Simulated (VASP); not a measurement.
Write the native input for VASP 6.6.1 that does the following.

| Property | Result |
| --- | --- |
| Task | single point |
| Functional | PBE |
| Dispersion | D3(BJ) |
| Potentials or basis | VASP PAW PBE potentials, release 64 (Ta_pv, N) |
| Cutoff | 520 eV |
| k mesh | 12 × 12 × 1 |
| Occupations | gaussian, width 0.1 eV |
| Spin | no spin polarisation |
| Dipole correction | yes |
| Further INCAR settings | ALGO = Normal; EDIFF = 1e-06; NBANDS = 36; NELMDL = -8 |

The structure of Ta2N lies in POSCAR:

```
Ta2N
1.0
    3.0708588097      0.0000000000      0.0000000000
   -1.5354294049      2.6594417407      0.0000000000
    0.0000000000      0.0000000000     22.2140388663
Ta N
4 2
Direct
    0.3333333333      0.6666666667      0.3086795460
    0.6666666667      0.3333333333      0.2025745983
    0.1666666667      1.6666666667      0.5880983168
    0.5000000000      1.3333333333      0.4819933690
    0.0000000000      0.0000000000      0.2556270722
   -0.1666666667      1.0000000000      0.5350458429
```

This cell differs from its parent crystal: layers slid over each other.

These files were run (other wordings do the same):

INCAR

```
SYSTEM = Ta2N
  PREC = Accurate
  ENCUT = 520
  EDIFF = 1E-6
  ISMEAR = 0
  SIGMA = 0.1
  LREAL = .FALSE.
  LASPH = .TRUE.
  NELM = 120
  ALGO = Normal
  ISIF = 2
  LWAVE = .FALSE.
  LCHARG = .FALSE.
  LDIPOL = .TRUE.
  IDIPOL = 3
  DIPOL = 0.5 0.5 0.395
  GGA = PE
  IVDW = 12
  NBANDS = 36
  GGA_COMPAT = .FALSE.
  NELMDL = -8
```

KPOINTS

```
regular mesh
0
G
  12 12 1
  0 0 0
```

Potentials or basis: VASP PAW PBE potentials, release 64 (Ta_pv, N).

Run with:

```bash
$ cat potpaw_PBE.64/Ta_pv/POTCAR potpaw_PBE.64/N/POTCAR > POTCAR
$ mpirun -np 1 vasp_std > vasp.out
```

It gave:

* Largest force: 1.448 eV/Å
* Band gap on the k mesh: zero (bands 27 and 28 overlap by 1.74 eV)
* Dispersion energy per atom: -0.347 eV

Caveat: the cell differs from its parent crystal (layers slid over each other); spin-orbit coupling is left out, which moves the levels of the heavy elements.

It took 17 min on 1 thread of Oxide Virtual Turin-like Processor (shared host), peak memory 0.53 GiB.
